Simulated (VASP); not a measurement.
# TlCo (Cmcm) in VASP: single point with r2SCAN

Aim: the single point of TlCo with r2SCAN.

Everything below comes from runs of VASP 6.6.1. Logs are shortened: lines on timing, memory, paths and dates and some standing lists are left out, and cuts for length are marked.

## (1) The cell of the first run

Symmetry: Cmcm, No. 63, orthorhombic system. The conventional cell has a = 3.787 Å, b = 10.423 Å, c = 4.319 Å, α = 90.00°, β = 90.00°, γ = 90.00°. Within 3.5 Å of Co (site symmetry m2m) lie 2 Co at 2.63 Å and 7 Tl at 2.90 to 3.02 Å. Tl (site symmetry m2m) has 7 Co at 2.90 to 3.02 Å and 8 Tl at 3.60 to 3.79 Å within 3.8 Å.

## (2) Single point, r2SCAN

POSCAR reads:

```
TlCo
1.0
    3.7870420000      0.0000000000      0.0000000000
    1.8935210000     -5.2114220000      0.0000000000
    0.0000000000      0.0000000000     -4.3192080000
Co Tl
2 2
Direct
    0.0724000000      0.8552000000      0.2500000000
    0.9276000000      0.1448000000      0.7500000000
    0.3617800000      0.2764400000      0.2500000000
    0.6382200000      0.7235600000      0.7500000000
```

INCAR.step1 reads:

```
PREC = Accurate ; ENCUT = 520
ISMEAR = 1 ; SIGMA = 0.0412
LREAL = False ; LASPH = True
NELM = 100 ; NBANDS = 30
GGA = PE ; ALGO = Normal
EDIFF = 1E-4 ; LWAVE = True
LCHARG = False
```

INCAR.step2 reads:

```
PREC = Accurate ; ENCUT = 520
EDIFF = 1E-6 ; ISMEAR = 1
SIGMA = 0.0412 ; LREAL = False
LASPH = True ; NELM = 100
ALGO = Normal ; ISIF = 2
LWAVE = False ; LCHARG = False
METAGGA = R2SCAN ; LMIXTAU = True
NBANDS = 30 ; ISTART = 1
```

KPOINTS reads:

```
regular mesh
0
Gamma
  7 7 6
```

Potentials or basis: VASP PAW PBE potentials, release 64 (Co, Tl_d).

Command:

```
$ cat potpaw_PBE.64/Co/POTCAR potpaw_PBE.64/Tl_d/POTCAR > POTCAR
$ cp INCAR.step1 INCAR
$ mpirun -np 1 vasp_std > vasp.out
$ cp INCAR.step2 INCAR
$ mpirun -np 1 vasp_std > vasp.out
```

OUTCAR:

```text
PREC = Accurate
   ENCUT = 520
   EDIFF = 1E-6
   ISMEAR = 1
   LREAL = False
   LASPH = True
   NELM = 100
   ISIF = 2
   METAGGA = R2SCAN
   ISTART = 1

 ion  position               nearest neighbor table
   1  0.072  0.855  0.250-   2 2.63   2 2.63   3 2.90   3 2.90   4 2.95   4 2.95   4 2.95   4 2.95
                             3 3.02
   2  0.928  0.145  0.750-   1 2.63   1 2.63   4 2.90   4 2.90   3 2.95   3 2.95   3 2.95   3 2.95
                             4 3.02
   3  0.362  0.276  0.250-   1 2.90   1 2.90   2 2.95   2 2.95   2 2.95   2 2.95   1 3.02   4 3.60
                             4 3.60   4 3.70   4 3.70   4 3.70   4 3.70
   4  0.638  0.724  0.750-   2 2.90   2 2.90   1 2.95   1 2.95   1 2.95   1 2.95   2 3.02   3 3.60
                             3 3.60   3 3.70   3 3.70   3 3.70   3 3.70

  LATTYP: Found a base centered orthorhombic cell.
 ALAT       =     3.7870420000
 B/A-ratio  =     2.7522388186
 C/A-ratio  =     1.1405228672

  Lattice vectors:

 A1 = (   1.8935210000,   5.2114220000,   0.0000000000)
 A2 = (   1.8935210000,  -5.2114220000,   0.0000000000)
 A3 = (   0.0000000000,   0.0000000000,  -4.3192080000)

Analysis of symmetry for initial positions (statically):
=====================================================================
 Subroutine PRICEL returns:
 Original cell was already a primitive cell.

 Routine SETGRP: Setting up the symmetry group for a
 base centered orthorhombic supercell.

 Subroutine GETGRP returns: Found  8 space group operations
 (whereof  4 operations were pure point group operations)
 out of a pool of  8 trial point group operations.

The static configuration has the point symmetry C_2h.
 The point group associated with its full space group is D_2h.

Analysis of symmetry for dynamics (positions and initial velocities):
=====================================================================
 Subroutine PRICEL returns:
 Original cell was already a primitive cell.

 Routine SETGRP: Setting up the symmetry group for a
 base centered orthorhombic supercell.

 Subroutine GETGRP returns: Found  8 space group operations
 (whereof  4 operations were pure point group operations)
 out of a pool of  8 trial point group operations.

The dynamic configuration has the point symmetry C_2h.
 The point group associated with its full space group is D_2h.

 Subroutine INISYM returns: Found  8 space group operations
 (whereof  4 operations are pure point group operations),
 and found     1 'primitive' translations

----------------------------------------------------------------------------------------

                                     Primitive cell

  volume of cell :      85.2433

  direct lattice vectors                    reciprocal lattice vectors
     3.787042000  0.000000000  0.000000000     0.264058334  0.095943103  0.000000000
     1.893521000 -5.211422000  0.000000000     0.000000000 -0.191886207  0.000000000
     0.000000000  0.000000000 -4.319208000     0.000000000  0.000000000 -0.231523928

  length of vectors
     3.787042000  5.544757978  4.319208000     0.280948185  0.191886207  0.231523928

  position of ions in fractional coordinates (direct lattice)
     0.072400000  0.855200000  0.250000000
     0.927600000  0.144800000  0.750000000
     0.361780000  0.276440000  0.250000000
     0.638220000  0.723560000  0.750000000

  ion indices of the primitive-cell ions
   primitive index   ion index
                 1           1
                 2           2
                 3           3
                 4           4

----------------------------------------------------------------------------------------

 KPOINTS: regular mesh

Automatic generation of k-mesh.
 Grid dimensions read from file:
 generate k-points for:    7    7    6

 Generating k-lattice:

  Cartesian coordinates                     Fractional coordinates (reciprocal lattice)
     0.037722619  0.013706158  0.000000000     0.142857143  0.000000000  0.000000000
     0.000000000 -0.027412315  0.000000000     0.000000000  0.142857143  0.000000000
     0.000000000  0.000000000 -0.038587321     0.000000000  0.000000000  0.166666667

  Length of vectors
     0.040135455  0.027412315  0.038587321

  Shift w.r.t. Gamma in fractional coordinates (k-lattice)
     0.000000000  0.000000000  0.000000000

 Subroutine IBZKPT returns following result:
 ===========================================

 Found     64 irreducible k-points:

 Following reciprocal coordinates:
            Coordinates               Weight
  0.000000  0.000000  0.000000      1.000000
  0.142857  0.000000  0.000000      4.000000
  0.285714  0.000000  0.000000      4.000000
  0.428571  0.000000  0.000000      4.000000
  0.000000  0.142857  0.000000      2.000000
  0.285714  0.142857  0.000000      2.000000
[... 16 lines left out ...]
  0.428571  0.142857  0.166667      8.000000
 -0.428571  0.142857  0.166667      8.000000
 [... further k-points ...]
   k-points           NKPTS =     64   k-points in BZ     NKDIM =     64   number of bands    NBANDS=     30
   number of dos      NEDOS =    301   number of ions     NIONS =      4
   total plane-waves  NPLWV =  37632
   dimension x,y,z NGX =    28 NGY =   42 NGZ =   32
   dimension x,y,z NGXF=    56 NGYF=   84 NGZF=   64
   ions per type =               2   2
   NGX,Y,Z   is equivalent  to a cutoff of  12.29, 12.59, 12.32 a.u.
   NGXF,Y,Z  is equivalent  to a cutoff of  24.58, 25.19, 24.63 a.u.
 SYSTEM =  unknown system
   PREC   = accura    normal or accurate (medium, high low for compatibility)
   ISTART =      1    job   : 0-new  1-cont  2-samecut
   ICHARG =      0    charge: 1-file 2-atom 10-const
   ISPIN  =      1    spin polarized calculation?
   LNONCOLLINEAR =      F non collinear calculations
   LSORBIT =      F    spin-orbit coupling
   LASPH  =      T    aspherical Exc in radial PAW
   ENCUT  =  520.0 eV  38.22 Ry    6.18 a.u.   7.04 10.31  8.03*2*pi/ulx,y,z
   NELM   =    100;   NELMIN=  2; NELMDL=  0     # of ELM steps
   EDIFF  = 0.1E-05   stopping-criterion for ELM
   LREAL  =      F    real-space projection
   EDIFFG = 0.1E-04   stopping-criterion for IOM
   NSW    =      0    number of steps for IOM
   IBRION =     -1    ionic relax: 0-MD 1-quasi-New 2-CG
   NFREE  =      0    steps in history (QN), initial steepest desc. (CG)
   ISIF   =      2    stress and relaxation
   ISYM   =      2    0-nonsym 1-usesym 2-fastsym
   POTIM  = 0.5000    time-step for ionic-motion
   TEBEG  =    0.0;   TEEND  =   0.0 temperature during run
   PSTRESS=    0.0 pullay stress
   NELECT =      44.0000    total number of electrons
   NUPDOWN=      -1.0000    fix difference up-down
   EMIN   =  10.00;   EMAX   =-10.00  energy-range for DOS
   EFERMI =   0.00;   METHOD = LEGACY
   ISMEAR =     1;   SIGMA  =   0.04  broadening in eV -4-tet -1-fermi 0-gaus
   EFERMI_NEDOS =   21; number of points for ismear=-14 and -15
   IALGO  =     38    algorithm
   IMIX   =      4    mixing-type and parameters
     AMIX     =   0.40;   BMIX     =  1.00
     AMIX_MAG =   1.60;   BMIX_MAG =  1.00
  volume/ion in A,a.u.               =      21.31       143.81
  Fermi-wavevector in a.u.,A,eV,Ry     =   1.313224  2.481634 23.464035  1.724558
  Thomas-Fermi vector in A             =   2.443562
   LORBIT       =      0    0 simple, 1 ext, 2 COOP (PROOUT), +10 PAW based schemes
   METAGGA = R2SCAN    functional components
   LHFCALC =     F    Hartree Fock is set to
   AEXX    =    0.0000 exact exchange contribution
   IVDW    =     0    specifies the selected vdW correction
   LEPSILON=     F    determine dielectric tensor
   LRPA    =     F    only Hartree local field effects (RPA)
 non-spin polarized calculation
 Methfessel and Paxton  Order N= 1 SIGMA  =   0.04
  energy-cutoff  :      520.00
  volume of cell :       85.24
 maximum number of plane-waves:      2316
   NGX = 15   NGY = 21   NGZ = 17

 number of electron      44.0000002 magnetization

 Free energy of the ion-electron system (eV)
  ---------------------------------------------------
  ext. energy  EPLUGINS =         0.00000000
  ---------------------------------------------------
  free energy    TOTEN  =      -128.83018065 eV

  energy without entropy =     -128.83035757  energy(sigma->0) =     -128.83023962

 E-fermi :   6.2631     XC(G=0): -11.4908

 val. band max:        6.2518117496   @ k =   0.4286   0.1429   0.1667
 cond. band min:       6.2636440807   @ k =   0.4286   0.1429   0.3333
 fundamental gap:      0.0118323311
 Fermi energy:         6.2631070887

 k-point     1 :       0.0000    0.0000    0.0000
  band No.  band energies     occupation
      1      -5.5237      2.00000
      2      -5.4782      2.00000
      3      -5.4164      2.00000
      4      -5.3856      2.00000
      5      -5.2891      2.00000
      6      -5.2456      2.00000
[... 22 lines left out ...]
     29      12.6648      0.00000
     30      12.6704      0.00000

 k-point     2 :       0.1429    0.0000    0.0000
  band No.  band energies     occupation
      1      -5.5031      2.00000
      2      -5.4729      2.00000
      3      -5.3792      2.00000
      4      -5.3361      2.00000
      5      -5.3144      2.00000
      6      -5.2752      2.00000
[... 22 lines left out ...]
     29      12.8786      0.00000
     30      14.6990      0.00000

 k-point     3 :       0.2857    0.0000    0.0000
  band No.  band energies     occupation
      1      -5.4646      2.00000
      2      -5.4593      2.00000
      3      -5.3689      2.00000
      4      -5.3645      2.00000
      5      -5.3216      2.00000
      6      -5.2448      2.00000
[... 22 lines left out ...]
     29      12.6535      0.00000
     30      14.5902      0.00000

 k-point     4 :       0.4286    0.0000    0.0000
  band No.  band energies     occupation
      1      -5.4611      2.00000
      2      -5.4610      2.00000
      3      -5.4132      2.00000
      4      -5.3661      2.00000
      5      -5.3322      2.00000
      6      -5.2624      2.00000
[... 22 lines left out ...]
     29      12.1761      0.00000
     30      12.9294      0.00000

 k-point     5 :       0.0000    0.1429    0.0000
  band No.  band energies     occupation
      1      -5.5060      2.00000
      2      -5.4574      2.00000
      3      -5.4501      2.00000
      4      -5.3521      2.00000
      5      -5.3066      2.00000
      6      -5.2838      2.00000
[... 22 lines left out ...]
     29      12.2756      0.00000
     30      13.6765      0.00000
[... 526 lines left out ...]
     29      12.8510      0.00000
     30      13.5394      0.00000

 k-point    22 :       0.2857    0.1429    0.1667
  band No.  band energies     occupation
      1      -5.4677      2.00000
      2      -5.4366      2.00000
      3      -5.4222      2.00000
      4      -5.3619      2.00000
      5      -5.3266      2.00000
      6      -5.2245      2.00000
[... 22 lines left out ...]
     29      12.7699      0.00000
     30      13.1653      0.00000

 k-point    23 :       0.4286    0.1429    0.1667
  band No.  band energies     occupation
      1      -5.4864      2.00000
      2      -5.4584      2.00000
      3      -5.4007      2.00000
      4      -5.3690      2.00000
      5      -5.3583      2.00000
      6      -5.2374      2.00000
[... 22 lines left out ...]
     29      12.8392      0.00000
     30      13.8022      0.00000

 k-point    24 :      -0.4286    0.1429    0.1667
  band No.  band energies     occupation
      1      -5.4982      2.00000
      2      -5.4452      2.00000
      3      -5.3913      2.00000
      4      -5.3565      2.00000
      5      -5.3303      2.00000
      6      -5.2564      2.00000
[... 22 lines left out ...]
     29      12.3672      0.00000
     30      13.5638      0.00000

 [... further k-points ...]

------------------------ aborting loop because EDIFF is reached ----------------------------------------

  FORCE on cell =-STRESS in cart. coord.  units (eV):
  Direction    XX          YY          ZZ          XY          YZ          ZX
  --------------------------------------------------------------------------------------
  -------------------------------------------------------------------------------------
  Total       -5.5004298     -8.0131957     -8.5792568      0.0000000     -0.0000000      0.0000000
  in kB     -103.3824281   -150.6107081   -161.2500157      0.0000000     -0.0000000      0.0000000
  external PRESSURE =    -138.4143840 kB  Pullay stress =       0.0000000 kB

 VOLUME and BASIS-vectors are now :
 -----------------------------------------------------------------------------
  energy-cutoff  :      520.00
  volume of cell :       85.24
      direct lattice vectors                 reciprocal lattice vectors
     3.787042000  0.000000000  0.000000000     0.264058334  0.095943103  0.000000000
     1.893521000 -5.211422000  0.000000000     0.000000000 -0.191886207  0.000000000
     0.000000000  0.000000000 -4.319208000     0.000000000  0.000000000 -0.231523928

 POSITION                                       TOTAL-FORCE (eV/Angst)
 -----------------------------------------------------------------------------------
      1.89352     -4.45681     -1.07980         0.000000     -0.709352     -0.000000
      3.78704     -0.75461     -3.23941         0.000000      0.709352      0.000000
      1.89352     -1.44065     -1.07980         0.000000      0.196867      0.000000
      3.78704     -3.77078     -3.23941         0.000000     -0.196867     -0.000000
 -----------------------------------------------------------------------------------
    total drift:                               -0.000000      0.000000     -0.000000

  FREE ENERGIE OF THE ION-ELECTRON SYSTEM (eV)
  ---------------------------------------------------
  free  energy   TOTEN  =      -128.8301806471 eV

  energy  without entropy=     -128.8303575706  energy(sigma->0) =     -128.83023962
```

It took 8 min on 1 thread of Intel Xeon Platinum 8175M at 2.50GHz (Skylake/Cascade Lake), shared host; peak memory 0.3 GiB.

Results:

```yaml
Free_energy: -128.8302 eV
Pressure: -13.8 GPa
Largest_force: 0.709 eV/Å
Band_gap_on_the_k_mesh: zero (bands 22 and 23 overlap by 0.35 eV)
```

Forces on the atoms (eV/Å):
```
Co   0.000 -0.709  0.000
Co   0.000  0.709  0.000
Tl   0.000  0.197  0.000
Tl   0.000 -0.197  0.000
```

Stress tensor (GPa, compression positive):
```
-10.34   0.00   0.00
  0.00 -15.06   0.00
  0.00   0.00 -16.13
```

Caveat: the cell stands under tension; the PAW data sets were made with another functional, which shifts forces and pressure a little; spin-orbit coupling is left out, which moves the levels of the heavy elements; the run has no spin polarisation. Spin polarisation is off, so any magnetic state and its effect on volume and gap are missing.
